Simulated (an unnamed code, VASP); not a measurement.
# Hf in VASP and in the unnamed code

The input POSCAR:

```
Hf
1.0
   -0.9550862996      1.9101725992      1.9101725992
    1.9101725992     -0.9550862996      1.9101725992
    1.9101725992      1.9101725992     -0.9550862996
Hf
1
Direct
    0.0000000000      0.0000000000      0.0000000000
```

Contents of INCAR.step1:

```
ALGO = Normal
EDIFF = 1E-4
ENCUT = 520
GGA = PE
ISMEAR = 0
LASPH = T
LCHARG = F
LREAL = F
LWAVE = T
NBANDS = 11
NELM = 80
PREC = Accurate
SIGMA = 0.15
```

Contents of INCAR.step2:

```
ALGO = Normal
EDIFF = 1E-6
ENCUT = 520
ISIF = 2
ISMEAR = 0
ISTART = 1
LASPH = T
LCHARG = F
LMIXTAU = T
LREAL = F
LWAVE = F
METAGGA = R2SCAN
NBANDS = 11
NELM = 80
PREC = Accurate
SIGMA = 0.15
```

File KPOINTS:

```
k-points
0
Gamma
  20 20 20
```

Input for the unnamed code:

```yaml
crystal:
  lattice:
    - [-0.9550862996, 1.9101725992, 1.9101725992]
    - [1.9101725992, -0.9550862996, 1.9101725992]
    - [1.9101725992, 1.9101725992, -0.9550862996]
  atoms:
    - { symbol: Hf, position: [0.0, 0.0, 0.0] }
basis:
  ecutwfc: 500
kpoints:
  mp_grid: { grid: [20, 20, 20] }
hamiltonian:
  xc: r2scan
scf:
  occupations: { method: gaussian, width: 0.15 }
output:
  forces: true
  stress: true
  eigenvalues: true
```

Alike in both runs: task single point; functional r2SCAN; k mesh 20 × 20 × 20; occupations gaussian, width 0.15 eV; no spin polarisation.

```csv
,VASP,unnamed code
version,VASP 6.6.1,unnamed code
potentials or method,"VASP PAW PBE potentials, release 64 (Hf_pv)","scalar-relativistic, plane waves, PAW"
plane-wave cutoff (eV),520,500
valence electrons in the cell,10,26
```

|  | VASP | unnamed code | unnamed code less VASP |
| --- | --- | --- | --- |
| gap on the k mesh at the Fermi level (eV) | none | none | - |
| pressure (GPa) | 2.3 | 2.6 | +0.28 |

VASP's potentials were made for PBE, not for r2SCAN. A gap of «none» marks a metal or a gap that the smearing closes. VASP's potentials hold 10 valence electrons a cell and the unnamed code's 26, so a difference there can come from the potentials and not from the codes.

Neither program's run includes spin-orbit coupling.
